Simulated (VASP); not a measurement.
# Ti3Te2Se (Cmmm) in VASP: a series of runs

Runs on Ti3Te2Se. Level: PBE. Tasks: relaxation of cell and atoms.

All numbers are computed with VASP 6.6.1; they aren't measurements. Logs are shortened: lines on timing, memory, paths and dates and some standing lists are left out, and cuts for length are marked.

### Step 1. The cell of the first run

It takes space group Cmmm (No. 65, orthorhombic). Conventional cell: a = 5.193 Å, b = 9.866 Å, c = 5.447 Å, α = 90.00°, β = 90.00°, γ = 90.00°. Within 2.8 Å of Ti (site symmetry 2mm) lie 1 Ti at 2.15 Å and 2 Te at 2.48 Å. Ti (site symmetry mmm) has 2 Se at 2.60 Å and 4 Ti at 3.12 Å within 3.4 Å. Within 3.5 Å of Te (site symmetry 2/m) lie 4 Ti at 2.48 to 3.42 Å and 2 Te at 2.60 Å. Se (site symmetry mmm) has 6 Ti at 2.60 to 2.93 Å within 3.4 Å.

The cell was generated, and may not be a known phase.

### Step 2. Relaxation of cell and atoms, PBE, collinear spin

The input, INCAR:

```
SYSTEM = Ti3Te2Se
PREC = Accurate ; ENCUT = 500
EDIFF = 1E-7 ; ISMEAR = 0
SIGMA = 0.15 ; LREAL = .False.
LASPH = .True. ; NELM = 200
ALGO = Normal ; ISIF = 3
LWAVE = .False. ; LCHARG = .False.
ISPIN = 2 ; MAGMOM = 1 1 1 0 0 0
LORBIT = 11 ; LMAXMIX = 4
GGA = PE ; IBRION = 2
NSW = 36 ; EDIFFG = -0.08
GGA_COMPAT = .False. ; NELMIN = 4
```

The input, KPOINTS:

```
Automatic mesh
0
Gamma
  3 3 2
  0 0 0
```

The input, POSCAR:

```
Ti3Te2Se
1.0
    2.5966476700     -4.9330543200      0.0000000000
    2.5966476700      4.9330543200      0.0000000000
    0.0000000000      0.0000000000      5.4474001900
Ti Te Se
3 2 1
Direct
    0.2069406300      0.2069406300      0.5000000000
    0.7930593700      0.7930593700      0.5000000000
    0.5000000000      0.5000000000      0.0000000000
    0.0000000000      0.5000000000      0.5000000000
    0.5000000000      0.0000000000      0.5000000000
    0.0000000000      0.0000000000      0.0000000000
```

Potentials or basis: VASP PAW PBE potentials, release 64 (Ti_sv, Te, Se).

Run with:

```
> cat potpaw_PBE.64/Ti_sv/POTCAR potpaw_PBE.64/Te/POTCAR potpaw_PBE.64/Se/POTCAR > POTCAR
> mpirun -np 1 vasp_std > vasp.out
```

OUTCAR:

```text
SYSTEM = Ti3Te2Se
   PREC = Accurate
   ENCUT = 500
   EDIFF = 1E-7
   ISMEAR = 0
   LREAL = .False.
   LASPH = .True.
   NELM = 200
   ISIF = 3
   ISPIN = 2
   LORBIT = 11
   GGA = PE
   IBRION = 2
   NSW = 36
   EDIFFG = -0.08
   NELMIN = 4

 ion  position               nearest neighbor table
   1  0.207  0.207  0.500-   2 2.15   4 2.48   5 2.48
   2  0.793  0.793  0.500-   1 2.15   4 2.48   5 2.48
   3  0.500  0.500  0.000-   6 2.60   6 2.60
   4  0.000  0.500  0.500-   1 2.48   2 2.48   5 2.60   5 2.60
   5  0.500  0.000  0.500-   1 2.48   2 2.48   4 2.60   4 2.60
   6  0.000  0.000  0.000-   3 2.60   3 2.60

  LATTYP: Found a base centered orthorhombic cell.
 ALAT       =     5.1932953400
 B/A-ratio  =     1.8997780781
 C/A-ratio  =     1.0489294048

  Lattice vectors:

 A1 = (   2.5966476700,  -4.9330543200,   0.0000000000)
 A2 = (   2.5966476700,   4.9330543200,   0.0000000000)
 A3 = (   0.0000000000,   0.0000000000,   5.4474001900)

Analysis of symmetry for initial positions (statically):
=====================================================================
 Subroutine PRICEL returns:
 Original cell was already a primitive cell.

 Routine SETGRP: Setting up the symmetry group for a
 base centered orthorhombic supercell.

 Subroutine GETGRP returns: Found  8 space group operations
 (whereof  8 operations were pure point group operations)
 out of a pool of  8 trial point group operations.

The static configuration has the point symmetry D_2h.

Analysis of symmetry for dynamics (positions and initial velocities):
=====================================================================
 Subroutine PRICEL returns:
 Original cell was already a primitive cell.

 Routine SETGRP: Setting up the symmetry group for a
 base centered orthorhombic supercell.

 Subroutine GETGRP returns: Found  8 space group operations
 (whereof  8 operations were pure point group operations)
 out of a pool of  8 trial point group operations.

The dynamic configuration has the point symmetry D_2h.

Analysis of structural, dynamic, and magnetic symmetry:
=====================================================================
 Subroutine PRICEL returns:
 Original cell was already a primitive cell.

 Routine SETGRP: Setting up the symmetry group for a
 base centered orthorhombic supercell.

 Subroutine GETGRP returns: Found  8 space group operations
 (whereof  8 operations were pure point group operations)
 out of a pool of  8 trial point group operations.

The overall configuration has the point symmetry D_2h.

 Subroutine INISYM returns: Found  8 space group operations
 (whereof  8 operations are pure point group operations),
 and found     1 'primitive' translations

----------------------------------------------------------------------------------------

                                     Primitive cell

  volume of cell :     139.5559

  direct lattice vectors                    reciprocal lattice vectors
     2.596647670 -4.933054320  0.000000000     0.192555966 -0.101357084  0.000000000
     2.596647670  4.933054320  0.000000000     0.192555966  0.101357084  0.000000000
     0.000000000  0.000000000  5.447400190     0.000000000  0.000000000  0.183573809

  length of vectors
     5.574729056  5.574729056  5.447400190     0.217602983  0.217602983  0.183573809

  position of ions in fractional coordinates (direct lattice)
     0.206940630  0.206940630  0.500000000
     0.793059370  0.793059370  0.500000000
     0.500000000  0.500000000  0.000000000
     0.000000000  0.500000000  0.500000000
     0.500000000  0.000000000  0.500000000
     0.000000000  0.000000000  0.000000000

  ion indices of the primitive-cell ions
   primitive index   ion index
                 1           1
                 2           2
                 3           3
                 4           4
                 5           5
                 6           6

----------------------------------------------------------------------------------------

 KPOINTS: Automatic mesh

Automatic generation of k-mesh.
 Grid dimensions read from file:
 generate k-points for:    3    3    2

 Generating k-lattice:

  Cartesian coordinates                     Fractional coordinates (reciprocal lattice)
     0.064185322 -0.033785695  0.000000000     0.333333333  0.000000000  0.000000000
     0.064185322  0.033785695  0.000000000     0.000000000  0.333333333  0.000000000
     0.000000000  0.000000000  0.091786904     0.000000000  0.000000000  0.500000000

  Length of vectors
     0.072534328  0.072534328  0.091786904

  Shift w.r.t. Gamma in fractional coordinates (k-lattice)
     0.000000000  0.000000000  0.000000000

 Subroutine IBZKPT returns following result:
 ===========================================

 Found      8 irreducible k-points:

 Following reciprocal coordinates:
            Coordinates               Weight
  0.000000  0.000000  0.000000      1.000000
  0.333333  0.000000  0.000000      4.000000
[... 50 lines left out ...]
   LHFCALC =     F    Hartree Fock is set to
   AEXX    =    0.0000 exact exchange contribution
   IVDW    =     0    specifies the selected vdW correction
   LEPSILON=     F    determine dielectric tensor
   LRPA    =     F    only Hartree local field effects (RPA)
 conjugate gradient relaxation of ions
 spin polarized calculation
 Gauss-broadening in eV      SIGMA  =   0.15
  energy-cutoff  :      500.00
  volume of cell :      139.56
 maximum number of plane-waves:      3570
 NGX is ok and might be reduce to    42

--------------------------------------- Ionic step        1  -------------------------------------------

 number of electron      54.0000007 magnetization       1.1218148

 Free energy of the ion-electron system (eV)
  ---------------------------------------------------
  ext. energy  EPLUGINS =         0.00000000
  ---------------------------------------------------
  free energy    TOTEN  =       -30.14920967 eV

  energy without entropy =      -30.07552673  energy(sigma->0) =      -30.11236820

------------------------ aborting loop because EDIFF is reached ----------------------------------------

  FORCE on cell =-STRESS in cart. coord.  units (eV):
  Direction    XX          YY          ZZ          XY          YZ          ZX
  --------------------------------------------------------------------------------------
  -------------------------------------------------------------------------------------
  Total       22.1917677     23.4956410     -6.4555391     -0.0000000      0.0000000      0.0000000
  in kB      254.7735156    269.7426872    -74.1130860     -0.0000000      0.0000000      0.0000000
  external PRESSURE =     150.1343723 kB  Pullay stress =       0.0000000 kB
[... 29 lines left out ...]
 number of electron      53.9999999 magnetization       0.2017531

 number of electron      54.0000000 magnetization      -1.7182656

 E-fermi :   4.5102     XC(G=0):  -8.8277

 val. band max:        4.5053829393   @ k =   0.0000   0.0000   0.0000
 cond. band min:       4.5388272455   @ k =  -0.3333   0.3333   0.5000
 fundamental gap:      0.0334443062
 Fermi energy:         4.5102019683

 spin component 1

 k-point     1 :       0.0000    0.0000    0.0000
  band No.  band energies     occupation
      1     -53.2032      1.00000
      2     -52.4942      1.00000
      3     -52.4267      1.00000
      4     -29.8165      1.00000
      5     -29.4290      1.00000
      6     -29.1581      1.00000
[... 657 lines left out ...]
  FREE ENERGIE OF THE ION-ELECTRON SYSTEM (eV)
  ---------------------------------------------------
  free  energy   TOTEN  =       -32.2495942786 eV

  energy  without entropy=      -32.1565902245  energy(sigma->0) =      -32.20309225

 E-fermi :   6.9203     XC(G=0): -10.0010

 val. band max:        6.9172088130   @ k =   0.3333   0.0000   0.0000
 cond. band min:       6.9591209702   @ k =   0.3333   0.3333   0.0000
 fundamental gap:      0.0419121572
 Fermi energy:         6.9203195023

 spin component 1

 k-point     1 :       0.0000    0.0000    0.0000
  band No.  band energies     occupation
      1     -50.3774      1.00000
      2     -50.0396      1.00000
      3     -50.0192      1.00000
      4     -26.9890      1.00000
      5     -26.6419      1.00000
      6     -26.6292      1.00000
[... 584 lines left out ...]
     33       8.3838      0.00000
     34       8.5367      0.00000

[... ionic steps 4 to 13 ...]

--------------------------------------- Ionic step       14  -------------------------------------------

 number of electron      54.0000009 magnetization      -0.0000016

 number of electron      54.0000009 magnetization       0.0001088
[... 77 lines left out ...]
--------------------------------------- Ionic step       16  -------------------------------------------

 number of electron      54.0000027 magnetization       0.0000148

 Free energy of the ion-electron system (eV)
  ---------------------------------------------------
  ext. energy  EPLUGINS =         0.00000000
  ---------------------------------------------------
  free energy    TOTEN  =       -33.35701758 eV

  energy without entropy =      -33.28060593  energy(sigma->0) =      -33.31881176

 E-fermi :   6.6130     XC(G=0):  -9.9268

 val. band max:        6.5672938028   @ k =   0.3333   0.3333   0.0000
 cond. band min:       6.6334393686   @ k =   0.3333   0.3333   0.5000
 fundamental gap:      0.0661455658
 Fermi energy:         6.6130250422

 spin component 1

 k-point     1 :       0.0000    0.0000    0.0000
  band No.  band energies     occupation
      1     -50.6884      1.00000
      2     -50.3899      1.00000
      3     -50.3819      1.00000
      4     -27.2744      1.00000
      5     -26.9571      1.00000
      6     -26.9397      1.00000
[... 617 lines left out ...]
  FREE ENERGIE OF THE ION-ELECTRON SYSTEM (eV)
  ---------------------------------------------------
  free  energy   TOTEN  =       -33.3570175835 eV

  energy  without entropy=      -33.2806059343  energy(sigma->0) =      -33.31881176

 reached required accuracy - stopping structural energy minimisation

 total charge

# of ion       s       p       d       tot
------------------------------------------
    1        2.177   6.113   1.992  10.281
    2        2.177   6.113   1.992  10.281
    3        2.224   6.003   1.965  10.192
    4        1.392   1.967   0.044   3.402
    5        1.392   1.967   0.044   3.402
    6        1.442   2.359   0.049   3.850
--------------------------------------------------
tot         10.803  24.522   6.085  41.409

 magnetization (x)

# of ion       s       p       d       tot
------------------------------------------
    1        0.000   0.000   0.000   0.000
    2        0.000   0.000   0.000   0.000
    3        0.000   0.000   0.000   0.000
    4       -0.000  -0.000   0.000  -0.000
    5       -0.000  -0.000   0.000  -0.000
    6        0.000   0.000  -0.000   0.000
--------------------------------------------------
tot          0.000   0.000   0.000   0.000
```

Run time: 51 min. Hardware: 1 thread of Oxide Virtual Turin-like, shared host; peak memory 0.32 GiB.

Results:

| Quantity | Value |
| --- | --- |
| Free energy | -33.3570 eV |
| Relaxed volume | 24.32 Å³/atom |
| Relaxed cell | a = 6.199 Å, b = 6.199 Å, c = 4.368 Å, α = 90.00°, β = 90.00°, γ = 119.64° |
| Space group after relaxing (to 0.1 Å) | Cmmm (No. 65) |
| Energy gained by relaxing | 534.6 meV/atom |
| Ionic steps | 16 |
| Pressure after relaxing | 0.1 GPa |
| Largest force after relaxing | 0.064 eV/Å |
| Band gap on the k mesh | zero (filled and empty bands overlap) |
| Net moment | 0.00 μB per cell |
| Valence electrons inside the program's atomic spheres | Ti 10.28, 10.19 (each value once); Te 3.40; Se 3.85 |

Forces on the atoms (eV/Å):
```
Ti  -0.064  0.000  0.000
Ti   0.064  0.000  0.000
Ti   0.000  0.000  0.000
Te   0.000  0.000  0.000
Te   0.000  0.000  0.000
Se   0.000  0.000  0.000
```

Step by step:
```
step  energy change (eV)  largest force (eV/Å)  pressure (GPa)  volume (Å³)
   1              0.0000                0.6656           15.01       139.56
   2             -1.6146                0.3325           -8.42       185.38
   3             -2.1004                0.6471           -3.93       165.97
   4             -2.1038                0.6271           -4.36       167.18
   5             -2.8235                0.6305           -2.57       155.55
   6             -2.9585                0.7474           -1.49       151.06
   7             -2.9227                1.1643            2.45       141.95
   8             -3.0097                0.8520           -0.14       147.46
   9             -3.1234                0.5604            0.25       145.67
  10             -3.1668                0.0294            1.61       143.01
  11             -3.1699                0.1021            1.28       143.57
  12             -3.1905                0.1667           -0.87       147.97
  13             -3.1932                0.0983           -0.35       146.84
  14             -3.2012                0.1033           -0.17       146.36
  15             -3.2049                0.1107            0.07       145.78
  16             -3.2078                0.0637            0.09       145.91
```

Final structure:
```
CELL_PARAMETERS angstrom
3.11659 -5.35889 0.00000
3.11659 5.35889 0.00000
0.00000 0.00000 4.36805
ATOMIC_POSITIONS crystal
Ti 0.23899 0.23899 0.50000
Ti 0.76101 0.76101 0.50000
Ti 0.50000 0.50000 0.00000
Te 0.00000 0.50000 0.50000
Te 0.50000 0.00000 0.50000
Se 0.00000 0.00000 0.00000
```

Levels at points of the mesh, in eV from the Fermi level:
Spin up:
| k point | band 24 | band 25 | band 26 | band 27 | band 28 | band 29 | band 30 | band 31 |
| --- | --- | --- | --- | --- | --- | --- | --- | --- |
| (0.00, 0.00, 0.00) | -1.05 | -0.99 | -0.70 | -0.50 | 0.26 | 0.37 | 0.96 | 1.17 |
| (0.00, 0.00, 0.50) | -1.13 | -0.94 | -0.63 | 0.22 | 0.68 | 0.72 | 0.73 | 0.90 |
Spin down:
```tsv
k point	band 25	band 26	band 27	band 28	band 29	band 30
(0.00, 0.00, 0.00)	-0.99	-0.70	-0.50	0.26	0.37	0.96
(0.00, 0.00, 0.50)	-0.94	-0.63	0.22	0.68	0.72	0.73
```

Caveat: the k points lie up to 0.72 Å⁻¹ apart in the final cell; a cell axis changed by over 15 % at a fixed basis, so the end point is rough; spin-orbit coupling is left out, which moves the levels of the heavy elements; the relaxation stopped at a loose force limit of 0.08 eV/Å, so its end isn't a converged minimum.

### Step 3. Relaxation of cell and atoms, PBE, collinear spin

This run uses another cell than the first one, of 23.32 Å³/atom.

The input, INCAR:

```
PREC = Accurate ; ENCUT = 500
EDIFF = 1E-7 ; ISMEAR = 0
SIGMA = 0.15 ; LREAL = F
LASPH = T ; NELM = 200
ALGO = Normal ; ISIF = 3
LWAVE = F ; LCHARG = F
ISPIN = 2 ; MAGMOM = 1 1 1 0 0 0
LORBIT = 11 ; LMAXMIX = 4
GGA = PE ; IBRION = 2
NSW = 36 ; EDIFFG = -0.08
GGA_COMPAT = F ; NELMIN = 4
```

The input, KPOINTS:

```
regular mesh
0
Gamma
  3 3 2
```

The input, POSCAR:

```
Ti3Te2Se
1.0
    3.2082860100     -3.6855079900      0.0000000000
    3.2082860100      3.6855079900      0.0000000000
    0.0000000000      0.0000000000      5.9155348000
Ti Te Se
3 2 1
Direct
    0.0000000000      0.0000000000      0.0000000000
    0.0000000000      0.5000000000      0.5000000000
    0.5000000000      0.0000000000      0.5000000000
    0.0000000000      0.5000000000      0.0000000000
    0.5000000000      0.0000000000      0.0000000000
    0.0000000000      0.0000000000      0.5000000000
```

Potentials or basis: VASP PAW PBE potentials, release 64 (Ti_sv, Te, Se).

Run with:

```
> cat potpaw_PBE.64/Ti_sv/POTCAR potpaw_PBE.64/Te/POTCAR potpaw_PBE.64/Se/POTCAR > POTCAR
> mpirun -np 1 vasp_std > vasp.out
```

Run time: 44 min. Hardware: 1 thread of Oxide Virtual Turin-like, shared host; peak memory 0.29 GiB.

Results (log left out):

* Free energy: -33.9028 eV
* Relaxed volume: 25.82 Å³/atom
* Relaxed cell: a = 5.353 Å, b = 5.353 Å, c = 5.407 Å, α = 90.00°, β = 90.00°, γ = 90.65°
* Space group after relaxing (to 0.1 Å): Cmmm (No. 65)
* Energy gained by relaxing: 245.4 meV/atom
* Ionic steps: 20
* Pressure after relaxing: 0.0 GPa
* Band gap on the k mesh: zero (filled and empty bands overlap)
* Net moment: 0.00 μB per cell
* Valence electrons inside the program's atomic spheres: Ti 10.22, 10.11 (each value once); Te 3.54; Se 3.91

The path:
| step | energy change (eV) | largest force (eV/Å) | pressure (GPa) | volume (Å³) |
| --- | --- | --- | --- | --- |
| 1 | 0.0000 | 0.0000 | 10.78 | 139.89 |
| 2 | -0.9506 | 0.0000 | -5.49 | 172.97 |
| 3 | -1.0996 | 0.0000 | -2.51 | 161.12 |
| 4 | -1.3630 | 0.0000 | -0.51 | 154.66 |
| 5 | -1.3901 | 0.0000 | 0.65 | 152.26 |
| 6 | -1.3975 | 0.0000 | 0.10 | 154.01 |
| 7 | -1.3977 | 0.0000 | -0.01 | 154.42 |
| 8 | -1.4031 | 0.0000 | -0.19 | 154.89 |
| 9 | -1.4212 | 0.0000 | -0.63 | 156.24 |
| 10 | -1.4396 | 0.0000 | -1.61 | 158.75 |
| 11 | -1.4397 | 0.0000 | -1.43 | 158.30 |
| 12 | -1.4408 | 0.0000 | -1.43 | 158.31 |
| 13 | -1.4438 | 0.0000 | -1.43 | 158.31 |
| 14 | -1.4488 | 0.0000 | -1.42 | 158.31 |
| 15 | -1.4547 | 0.0000 | -1.40 | 158.26 |
| 16 | -1.4532 | 0.0000 | -1.30 | 158.01 |
| 17 | -1.4561 | 0.0000 | -1.37 | 158.20 |
| 18 | -1.4615 | 0.0000 | -1.14 | 157.60 |
| 19 | -1.4712 | 0.0000 | -0.38 | 155.80 |
| 20 | -1.4724 | 0.0000 | 0.00 | 154.93 |

Final structure:
```cif
data_structure
_symmetry_space_group_name_H-M 'P 1'
_symmetry_Int_Tables_number 1
_cell_length_a 5.3533
_cell_length_b 5.3533
_cell_length_c 5.4067
_cell_angle_alpha 90.000
_cell_angle_beta 90.000
_cell_angle_gamma 90.654
_cell_volume 154.93
loop_
_atom_site_label
_atom_site_type_symbol
_atom_site_fract_x
_atom_site_fract_y
_atom_site_fract_z
_atom_site_occupancy
Ti1 Ti 0.00000 0.00000 0.00000 1
Ti2 Ti 0.00000 0.50000 0.50000 1
Ti3 Ti 0.50000 0.00000 0.50000 1
Te1 Te 0.00000 0.50000 0.00000 1
Te2 Te 0.50000 0.00000 0.00000 1
Se1 Se 0.00000 0.00000 0.50000 1
```

Levels at points of the mesh, in eV from the Fermi level:
Spin up:
```csv
k point,band 23,band 24,band 25,band 26,band 27,band 28,band 29,band 30,band 31,band 32
"(0.00, 0.00, 0.00)",-1.62,-1.59,-1.15,-0.97,-0.90,-0.77,-0.30,-0.12,-0.11,0.32
"(0.00, 0.00, 0.50)",-1.55,-1.44,-0.77,-0.69,-0.64,0.29,0.29,0.30,0.49,0.64
```
Spin down:
| k point | band 23 | band 24 | band 25 | band 26 | band 27 | band 28 | band 29 | band 30 | band 31 | band 32 |
| --- | --- | --- | --- | --- | --- | --- | --- | --- | --- | --- |
| (0.00, 0.00, 0.00) | -1.62 | -1.59 | -1.15 | -0.97 | -0.90 | -0.77 | -0.30 | -0.12 | -0.11 | 0.32 |
| (0.00, 0.00, 0.50) | -1.55 | -1.44 | -0.77 | -0.70 | -0.64 | 0.29 | 0.29 | 0.30 | 0.49 | 0.64 |

Caveat: the k points lie up to 0.58 Å⁻¹ apart in the final cell, too coarse for converged energies and pressures of a metal; spin-orbit coupling is left out, which moves the levels of the heavy elements.

The gap in the log of VASP goes by the Fermi energy; the results here count the filled bands.